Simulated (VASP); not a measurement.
W24Se48F (a cell with a defect): single point with PBE

The system is W24Se48F (a cell with a defect).

```
W Se F
1.0
     9.74978    5.62904    0.00000
    -9.74978    5.62904    0.00000
     0.00000    0.00000   12.82612
W Se F
24 48 1
Direct
  0.00034 0.16730 0.74767
  0.16711 0.00030 0.74764
  0.33154 0.33371 0.74589
  0.00107 0.33241 0.25412
  0.16561 0.16581 0.25232
  0.33023 0.99698 0.25432
  0.00237 0.66912 0.74571
  0.16700 0.50030 0.74771
  0.33355 0.83385 0.74764
  0.99905 0.83226 0.25239
  0.16550 0.66581 0.25239
  0.33226 0.49881 0.25235
  0.50041 0.16715 0.74697
  0.66696 0.99828 0.74589
  0.83325 0.33370 0.74721
  0.49936 0.33241 0.25282
  0.66565 0.16611 0.25280
  0.83205 0.99901 0.25235
  0.50055 0.66709 0.74768
  0.66696 0.49999 0.74723
  0.83355 0.83374 0.74771
  0.49906 0.83237 0.25232
  0.66565 0.66783 0.25414
  0.83219 0.49895 0.25306
  0.99952 0.33351 0.87975
  0.16706 0.16720 0.87948
  0.33399 0.00074 0.87972
  0.99946 0.16510 0.38480
  0.16477 0.99913 0.38490
  0.33239 0.33266 0.38436
  0.00021 0.33345 0.61567
  0.16546 0.16580 0.61516
  0.33303 0.99978 0.61558
  0.99915 0.16626 0.12056
  0.16604 0.99907 0.12053
  0.33309 0.33259 0.12027
  0.00028 0.83332 0.87951
  0.16656 0.66703 0.87951
  0.33345 0.49984 0.87946
  0.99957 0.66632 0.38445
  0.16713 0.50031 0.38487
  0.33238 0.83152 0.38490
  0.00023 0.83459 0.61513
  0.16783 0.66698 0.61513
  0.33315 0.50102 0.61522
  0.99862 0.66537 0.12032
  0.16554 0.49892 0.12054
  0.33232 0.83279 0.12053
  0.49724 0.33336 0.87678
  0.66661 0.16397 0.87678
  0.83309 0.00020 0.87946
  0.49875 0.16549 0.38485
  0.66591 0.99915 0.38435
  0.83306 0.33267 0.38495
  0.49955 0.33344 0.61508
  0.66668 0.16629 0.61507
  0.83426 0.99989 0.61522
  0.49611 0.16286 0.12327
  0.66584 0.99983 0.12026
  0.83536 0.33275 0.12324
  0.50044 0.83381 0.87949
  0.66677 0.66627 0.87977
  0.83649 0.50324 0.87676
  0.49834 0.66622 0.38480
  0.66592 0.49982 0.38496
  0.83356 0.83390 0.38487
  0.49904 0.83221 0.61516
  0.66670 0.66696 0.61568
  0.83386 0.50062 0.61518
  0.49952 0.66591 0.12057
  0.66599 0.50214 0.12325
  0.83216 0.83229 0.12054
  0.66626 0.33304 0.00000
```

| Item | Value |
| --- | --- |
| Program | VASP 6.6.1 |
| Task | single point |
| Functional | PBE |
| Potentials or basis | VASP PAW PBE potentials, release 64 (W_sv, Se, F) |
| Cutoff | 520 eV |
| k mesh | 1 × 1 × 1, shifted |
| Occupations | fermi-dirac, width 0.01 eV |
| Spin | collinear spin |
| Fixed moment | 1 μB |
| Dipole correction | no |
| Further INCAR settings | LREAL = Auto; ALGO = Normal; EDIFF = 1e-06; NBANDS = 362 |

```
Pressure                                              : 6.3 GPa
Largest force                                         : 0.074 eV/Å
Net moment                                            : 1.00 μB per cell
Site moments                                          : W +0.02, +0.04, +0.01 (each value once); Se +0.01, +0.00 (each value once); F +0.03 μB
Valence electrons inside the program's atomic spheres : W 12.00, 12.01, 11.99 (each value once); Se 3.90, 3.91 (each value once); F 6.07
```

Forces in eV/Å, atoms in the order of the input:
```
W    0.023 -0.054  0.018
W   -0.009 -0.061  0.018
W    0.013 -0.055 -0.012
W   -0.014  0.054  0.013
W    0.011  0.073 -0.010
W    0.001  0.035 -0.049
W   -0.001 -0.033  0.050
W   -0.011 -0.072  0.011
W    0.008 -0.060  0.018
W   -0.007  0.060 -0.018
W    0.009  0.061 -0.018
W   -0.023  0.056 -0.017
W   -0.001 -0.019  0.040
W   -0.013 -0.055 -0.013
W    0.010 -0.043 -0.008
W   -0.011  0.043  0.009
W    0.013  0.043  0.011
W    0.024  0.055 -0.018
W   -0.024 -0.053  0.018
W   -0.013 -0.043 -0.011
W    0.009 -0.072  0.011
W   -0.009  0.073 -0.011
W    0.014  0.055  0.013
W    0.002  0.019 -0.040
Se  -0.006  0.028  0.038
Se  -0.005  0.016  0.035
Se   0.001  0.019  0.039
Se   0.000 -0.033  0.060
Se  -0.012 -0.029  0.050
Se   0.008 -0.034  0.037
Se  -0.007  0.035 -0.032
Se  -0.003  0.031 -0.044
Se  -0.002  0.025 -0.050
Se   0.003 -0.018 -0.054
Se   0.002 -0.008 -0.030
Se   0.005 -0.030 -0.039
Se   0.005  0.011  0.025
Se  -0.002  0.011  0.025
Se   0.001  0.020  0.049
Se  -0.001 -0.031  0.051
Se   0.005 -0.030  0.034
Se   0.010 -0.031  0.051
Se  -0.013  0.031 -0.048
Se   0.015  0.031 -0.048
Se  -0.002  0.033 -0.059
Se   0.000 -0.015 -0.040
Se   0.005 -0.015 -0.038
Se  -0.003 -0.010 -0.030
Se  -0.004  0.018  0.053
Se   0.004  0.021  0.051
Se   0.003  0.020  0.049
Se  -0.001 -0.018  0.063
Se  -0.007 -0.034  0.038
Se   0.012 -0.031  0.037
Se  -0.013  0.021 -0.035
Se   0.011  0.022 -0.034
Se   0.004  0.033 -0.058
Se   0.000  0.002 -0.068
Se  -0.005 -0.029 -0.038
Se   0.004 -0.018 -0.049
Se   0.006  0.016  0.035
Se   0.007  0.027  0.037
Se   0.000 -0.003  0.073
Se   0.001 -0.032  0.059
Se  -0.017 -0.029  0.038
Se  -0.006 -0.030  0.034
Se   0.002  0.031 -0.043
Se   0.007  0.035 -0.033
Se   0.000  0.021 -0.054
Se  -0.003 -0.018 -0.052
Se  -0.003 -0.021 -0.050
Se  -0.006 -0.016 -0.037
F    0.000 -0.002  0.001
```

Stress tensor (GPa, compression positive):
```
 6.72  0.00  0.00
 0.00  6.62 -0.06
 0.00 -0.06  5.59
```

Run time: 20 min on 1 × NVIDIA H100 80GB with 1 thread of AMD EPYC 7R13 Processor (Zen 3), with other jobs on the host, peak memory 4.6 GiB.

Caveat: the total moment is fixed, so each spin has its own Fermi level and the state may be an excited one.
